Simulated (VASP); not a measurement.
## MoS2: single point with r2SCAN

MoS2, a slab with vacuum:

```
CELL_PARAMETERS angstrom
3.18368 0.00000 0.00000
1.59184 2.75715 0.00000
0.00000 0.00000 26.21003
ATOMIC_POSITIONS crystal
S 0.66667 0.66667 0.44077
S 0.66667 0.66667 0.55923
Mo 0.33333 0.33333 0.50000
```

```
Program                : VASP 6.6.1
Task                   : single point
Functional             : r2SCAN
Potentials or basis    : VASP PAW PBE potentials, release 64 (S, Mo_sv)
Cutoff                 : 440 eV
k mesh                 : 12 × 12 × 1
Occupations            : gaussian, width 0.02 eV
Spin                   : no spin polarisation
Dipole correction      : yes
Further INCAR settings : ALGO = Normal; EDIFF = 1e-06; NBANDS = 20
```

The band gap on the k mesh is 1.69 eV (least direct gap 1.77 eV).

Levels at points of the mesh, in eV from the valence-band top:
| k point | band 11 | band 12 | band 13 | band 14 | band 15 | band 16 |
| --- | --- | --- | --- | --- | --- | --- |
| (0.00, 0.00, 0.00) | -1.71 | -1.71 | 0.00 | 2.89 | 2.89 | 3.15 |
| (0.50, 0.00, 0.00) | -2.04 | -1.17 | -0.70 | 2.32 | 2.86 | 4.16 |

It took 7.3 min on 1 thread of Intel(R) Xeon(R) Processor (Emerald Rapids), on a shared host, peak memory 0.38 GiB.
